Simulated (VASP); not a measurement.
Here is a VASP 6.6.1 calculation.

INCAR

```
ALGO     = Fast           # electronic algorithm
EDIFF    = 1E-7           # SCF threshold, eV
ENCUT    = 520            # plane-wave cutoff, eV
GGA      = PS             # functional
ISIF     = 2              # what is computed and relaxed
ISMEAR   = 0              # smearing method
LASPH    = T              # aspherical terms in the spheres
LCHARG   = T              # write CHGCAR
LELF     = T              # ELF
LREAL    = F              # projectors in reciprocal space
LVHAR    = T            
LWAVE    = F              # write WAVECAR
NBANDS   = 31             # bands
NELM     = 80             # most SCF steps
PREC     = Accurate       # precision mode
SIGMA    = 0.05           # smearing width, eV
```

The input KPOINTS:

```
k-points
0
Gamma
  11 7 3
```

Contents of POSCAR:

```
C
1.0
   -2.1294220588     -1.2294315772      0.0088643343
    1.3950280734      0.0000000000     -3.6324024213
    4.5159354290     -9.0158315659      3.0033637928
C
10
Direct
    0.8110906011      0.1555174266      0.0666694635
    0.3444239344      0.3221840932      0.2666694635
   -0.1222427322      0.4888507599      0.4666694635
    0.4110906011      0.6555174266      0.6666694635
   -0.0555760656      0.8221840932      0.8666694635
    0.4555760656     -0.1221840932      0.9333305365
    0.3222427322      0.2111492401      0.1333305365
    0.8555760656      0.3778159068      0.3333305365
    0.3889093989      0.5444825735      0.5333305365
   -0.0777572678      0.7111492401      0.7333305365
```

Potentials or basis: VASP PAW PBE potentials, release 64 (C).

Command:

```sh
$ cat potpaw_PBE.64/C/POTCAR > POTCAR
$ mpirun -np 1 vasp_std > vasp.out
```

Problem. What does it give for the largest force?

Solution. 5.841 eV/Å.

Problem. Estimate the pressure.

Solution. -2.7 GPa.

Forces in eV/Å, atoms in the order of the input:
```
C    3.419  3.999  2.539
C    0.624 -0.083 -0.426
C    0.096 -0.064  0.050
C    0.094 -0.089 -0.023
C    0.668 -0.291  0.227
C   -3.419 -3.999 -2.539
C   -0.668  0.291 -0.227
C   -0.094  0.089  0.023
C   -0.096  0.064 -0.050
C   -0.624  0.083  0.426
```

Caveat: the cell differs from its parent crystal (the part above a cut slid along it); the stress differs along the axes, from -17 to 11 GPa; this functional lacks dispersion, which binds layers or chains, so the pressure and a relaxed spacing across them are unreliable; the PAW data sets were made with another functional, which shifts forces and pressure a little.

Time and hardware: the PBEsol single point behind this (10 atoms in its input) needed 7.4 min (wall time) on one MPI rank of virtual AMD Turin. The host was shared, so the time is rough.
